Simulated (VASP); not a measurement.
# Sn (I4_1/amd) in VASP: a series of runs

Aim: see how the results for Sn move with the level of theory and the settings. Levels: r2SCAN, PBE. Tasks: single point.

Program: VASP 6.6.1. These are calculated values, not measurements. Logs are shortened: lines on timing, memory, paths and dates and some standing lists are left out, and cuts for length are marked.

## (1) The cell of the first run

The structure is tetragonal, space group I4_1/amd (No. 141). The conventional cell has a = 4.645 Å, b = 4.645 Å, c = 6.179 Å, α = 90.00°, β = 90.00°, γ = 90.00°. Sn (site symmetry -4m2) has 4 Sn at 2.79 Å within 3.7 Å.

## (2) Single point, r2SCAN (uniaxial x strain -5.9%)

POSCAR

```
Sn
1.0
    0.0000000000      3.2844597792      3.2844597792
    3.0893628683      0.0000000000      3.2844597792
    3.0893628683      3.2844597792      0.0000000000
Sn
2
Direct
    0.0000000000      0.0000000000      0.0000000000
    0.2500000000      0.2500000000      0.2500000000
```

INCAR.step1

```
SYSTEM = Sn
PREC = Accurate ; ENCUT = 550
ISMEAR = -1 ; SIGMA = 0.02
LREAL = .False. ; LASPH = .True.
NELM = 120 ; NBANDS = 21
GGA = PE ; ALGO = Normal
EDIFF = 1E-5 ; LWAVE = .True.
LCHARG = .False. ; GGA_COMPAT = .False.
```

INCAR.step2

```
SYSTEM = Sn
PREC = Accurate ; ENCUT = 550
EDIFF = 1E-6 ; ISMEAR = -1
SIGMA = 0.02 ; LREAL = .False.
LASPH = .True. ; NELM = 120
ALGO = Normal ; ISIF = 2
LWAVE = .False. ; LCHARG = .True.
METAGGA = R2SCAN ; LMIXTAU = .True.
LELF = .True. ; LVHAR = .True.
NBANDS = 21 ; ISTART = 1
GGA_COMPAT = .False.
```

KPOINTS

```
Automatic mesh
0
Gamma
  6 6 6
  0 0 0
```

Potentials or basis: VASP PAW PBE potentials, release 64 (Sn_d).

On the command line:

```bash
$ cat potpaw_PBE.64/Sn_d/POTCAR > POTCAR
$ cp INCAR.step1 INCAR
$ mpirun -np 1 vasp_std > vasp.out
$ cp INCAR.step2 INCAR
$ mpirun -np 1 vasp_std > vasp.out
```

OUTCAR:

```text
SYSTEM = Sn
   PREC = Accurate
   ENCUT = 550
   EDIFF = 1E-6
   ISMEAR = -1
   LREAL = .False.
   LASPH = .True.
   NELM = 120
   ISIF = 2
   METAGGA = R2SCAN
   ISTART = 1

 ion  position               nearest neighbor table
   1  0.000  0.000  0.000-   2 2.79   2 2.79   2 2.79   2 2.79
   2  0.250  0.250  0.250-   1 2.79   1 2.79   1 2.79   1 2.79

  LATTYP: Found a body centered tetragonal cell.
 ALAT       =     4.6449275648
 C/A-ratio  =     1.3302092768

  Lattice vectors:

 A1 = (  -3.0893628683,   0.0000000000,  -3.2844597792)
 A2 = (  -3.0893628683,   0.0000000000,   3.2844597792)
 A3 = (   3.0893628683,   3.2844597792,   0.0000000000)

Analysis of symmetry for initial positions (statically):
=====================================================================
 Subroutine PRICEL returns:
 Original cell was already a primitive cell.

 Routine SETGRP: Setting up the symmetry group for a
 body centered tetragonal supercell.

 Subroutine GETGRP returns: Found 16 space group operations
 (whereof  8 operations were pure point group operations)
 out of a pool of 16 trial point group operations.

The static configuration has the point symmetry D_2d.
 The point group associated with its full space group is D_4h.

Analysis of symmetry for dynamics (positions and initial velocities):
=====================================================================
 Subroutine PRICEL returns:
 Original cell was already a primitive cell.

 Routine SETGRP: Setting up the symmetry group for a
 body centered tetragonal supercell.

 Subroutine GETGRP returns: Found 16 space group operations
 (whereof  8 operations were pure point group operations)
 out of a pool of 16 trial point group operations.

The dynamic configuration has the point symmetry D_2d.
 The point group associated with its full space group is D_4h.

 Subroutine INISYM returns: Found 16 space group operations
 (whereof  8 operations are pure point group operations),
 and found     1 'primitive' translations

----------------------------------------------------------------------------------------

                                     Primitive cell

  volume of cell :      66.6541

  direct lattice vectors                    reciprocal lattice vectors
     0.000000000  3.284459779  3.284459779    -0.161845669  0.152232036  0.152232036
[... 80 lines left out ...]
   ISPIN  =      1    spin polarized calculation?
   LNONCOLLINEAR =      F non collinear calculations
   LSORBIT =      F    spin-orbit coupling
   LASPH  =      T    aspherical Exc in radial PAW
   ENCUT  =  550.0 eV  40.42 Ry    6.36 a.u.   8.88  8.62  8.62*2*pi/ulx,y,z
   NELM   =    120;   NELMIN=  2; NELMDL=  0     # of ELM steps
   EDIFF  = 0.1E-05   stopping-criterion for ELM
   LREAL  =      F    real-space projection
   EDIFFG = 0.1E-04   stopping-criterion for IOM
   NSW    =      0    number of steps for IOM
   IBRION =     -1    ionic relax: 0-MD 1-quasi-New 2-CG
   NFREE  =      0    steps in history (QN), initial steepest desc. (CG)
   ISIF   =      2    stress and relaxation
   ISYM   =      2    0-nonsym 1-usesym 2-fastsym
   POTIM  = 0.5000    time-step for ionic-motion
   TEBEG  =    0.0;   TEEND  =   0.0 temperature during run
   PSTRESS=    0.0 pullay stress
   NELECT =      28.0000    total number of electrons
   NUPDOWN=      -1.0000    fix difference up-down
   EMIN   =  10.00;   EMAX   =-10.00  energy-range for DOS
   EFERMI =   0.00;   METHOD = LEGACY
   ISMEAR =    -1;   SIGMA  =   0.02  broadening in eV -4-tet -1-fermi 0-gaus
   EFERMI_NEDOS =   21; number of points for ismear=-14 and -15
   IALGO  =     38    algorithm
   IMIX   =      4    mixing-type and parameters
     AMIX     =   0.40;   BMIX     =  1.00
     AMIX_MAG =   1.60;   BMIX_MAG =  1.00
  volume/ion in A,a.u.               =      33.33       224.90
  Fermi-wavevector in a.u.,A,eV,Ry     =   1.226079  2.316954 20.453237  1.503271
  Thomas-Fermi vector in A             =   2.361093
   LORBIT       =      0    0 simple, 1 ext, 2 COOP (PROOUT), +10 PAW based schemes
   METAGGA = R2SCAN    functional components
   LHFCALC =     F    Hartree Fock is set to
   AEXX    =    0.0000 exact exchange contribution
   IVDW    =     0    specifies the selected vdW correction
   LEPSILON=     F    determine dielectric tensor
   LRPA    =     F    only Hartree local field effects (RPA)
 non-spin polarized calculation
  energy-cutoff  :      550.00
  volume of cell :       66.65
 maximum number of plane-waves:      1984
   NGX = 17   NGY = 17   NGZ = 17

 number of electron      28.0000005 magnetization

 Free energy of the ion-electron system (eV)
  ---------------------------------------------------
  ext. energy  EPLUGINS =         0.00000000
  ---------------------------------------------------
  free energy    TOTEN  =       -49.40917058 eV

  energy without entropy =      -49.40916234  energy(sigma->0) =      -49.40916646

 E-fermi :   5.8560     XC(G=0):  -9.7091

 val. band max:        5.7241700646   @ k =   0.0000   0.0000   0.0000
 cond. band min:       6.0013499992   @ k =   0.5000   0.0000   0.0000
 fundamental gap:      0.2771799346
 Fermi energy:         5.8560103011

 k-point     1 :       0.0000    0.0000    0.0000
  band No.  band energies     occupation
      1     -16.6151      2.00000
      2     -16.5847      2.00000
      3     -16.5847      2.00000
      4     -16.5315      2.00000
      5     -16.5184      2.00000
      6     -16.1958      2.00000
[... 565 lines left out ...]
     20      15.2930      0.00000
     21      15.7160      0.00000

 [... further k-points ...]

------------------------ aborting loop because EDIFF is reached ----------------------------------------

  FORCE on cell =-STRESS in cart. coord.  units (eV):
  Direction    XX          YY          ZZ          XY          YZ          ZX
  --------------------------------------------------------------------------------------
  -------------------------------------------------------------------------------------
  Total        1.7625039      0.9709357      0.9709357      0.0000000      0.0000000     -0.0000000
  in kB       42.3656491     23.3385702     23.3385702      0.0000000      0.0000000     -0.0000000
  external PRESSURE =      29.6809298 kB  Pullay stress =       0.0000000 kB

 VOLUME and BASIS-vectors are now :
 -----------------------------------------------------------------------------
  energy-cutoff  :      550.00
  volume of cell :       66.65
      direct lattice vectors                 reciprocal lattice vectors
     0.000000000  3.284459779  3.284459779    -0.161845669  0.152232036  0.152232036
     3.089362868  0.000000000  3.284459779     0.161845669 -0.152232036  0.152232036
     3.089362868  3.284459779  0.000000000     0.161845669  0.152232036 -0.152232036

 POSITION                                       TOTAL-FORCE (eV/Angst)
 -----------------------------------------------------------------------------------
      0.00000      0.00000      0.00000        -0.000000      0.000000      0.000000
      1.54468      1.64223      1.64223         0.000000     -0.000000     -0.000000
 -----------------------------------------------------------------------------------
    total drift:                                0.000000      0.000000      0.000000

  FREE ENERGIE OF THE ION-ELECTRON SYSTEM (eV)
  ---------------------------------------------------
  free  energy   TOTEN  =       -49.4091705801 eV

  energy  without entropy=      -49.4091623440  energy(sigma->0) =      -49.40916646
```

OUTCAR.step1:

```text
SYSTEM = Sn
   PREC = Accurate
   ENCUT = 550
   ISMEAR = -1
   LREAL = .False.
   LASPH = .True.
[... 799 lines left out ...]
      0.00000      0.00000      0.00000        -0.000000     -0.000000     -0.000000
      1.54468      1.64223      1.64223         0.000000      0.000000      0.000000
 -----------------------------------------------------------------------------------
    total drift:                                0.000000      0.000000      0.000000

  FREE ENERGIE OF THE ION-ELECTRON SYSTEM (eV)
  ---------------------------------------------------
  free  energy   TOTEN  =        -7.5524972589 eV

  energy  without entropy=       -7.5518916257  energy(sigma->0) =       -7.55219444
```

It took 2.7 min on 1 thread of Intel Xeon (Emerald Rapids), shared host; peak memory 0.23 GiB.

Results:

- Free energy: -49.4092 eV
- Pressure: 3.0 GPa

Stress tensor (GPa, compression positive):
```
4.24 0.00 0.00
0.00 2.33 0.00
0.00 0.00 2.33
```

Caveat: the cell differs from its parent crystal (uniaxial x strain -5.9%); the PAW data sets were made with another functional, which shifts forces and pressure a little; spin-orbit coupling is left out, which moves the levels of the heavy elements.

## (3) Single point, PBE (uniaxial x strain -5.9%)

INCAR

```
SYSTEM = Sn
ALGO = Normal
EDIFF = 1E-6
ENCUT = 500
GGA = PE
GGA_COMPAT = .False.
ISIF = 2
ISMEAR = -1
LASPH = .True.
LCHARG = .False.
LREAL = .False.
LWAVE = .False.
NBANDS = 21
NELM = 120
PREC = Accurate
SIGMA = 0.02
```

KPOINTS

```
k-points
0
Gamma
  6 6 6
  0 0 0
```

POSCAR is that of step 2.

Potentials or basis: VASP PAW PBE potentials, release 64 (Sn_d).

On the command line:

```bash
$ cat potpaw_PBE.64/Sn_d/POTCAR > POTCAR
$ mpirun -np 1 vasp_std > vasp.out
```

Wall time 26 s (1 thread of Intel Xeon 8481C, shared host); peak memory 0.21 GiB.

The run converged. Its results:

| Item | Value |
| --- | --- |
| Free energy | -7.5527 eV |
| Pressure | 4.5 GPa |

Stress tensor (GPa, compression positive):
```
5.59 0.00 0.00
0.00 3.97 0.00
0.00 0.00 3.97
```

Levels at points of the mesh, in eV from the Fermi level:
| k point | band 11 | band 12 | band 13 | band 14 | band 15 | band 16 | band 17 | band 18 |
| --- | --- | --- | --- | --- | --- | --- | --- | --- |
| (0.00, 0.00, 0.00) | -10.73 | -0.45 | -0.01 | -0.01 | 0.38 | 2.04 | 2.29 | 2.29 |
| (0.50, 0.00, 0.00) | -9.06 | -6.35 | -1.33 | -0.91 | 0.03 | 3.13 | 3.47 | 5.70 |
| (0.50, 0.50, 0.00) | -7.63 | -7.63 | -2.38 | -2.38 | 0.96 | 0.96 | 7.73 | 7.73 |
| (0.00, 0.50, 0.50) | -7.41 | -7.41 | -2.73 | -2.73 | 0.58 | 0.58 | 7.95 | 7.95 |

Caveat: the cell differs from its parent crystal (uniaxial x strain -5.9%); the cell stands under pressure; spin-orbit coupling is left out, which moves the levels of the heavy elements.
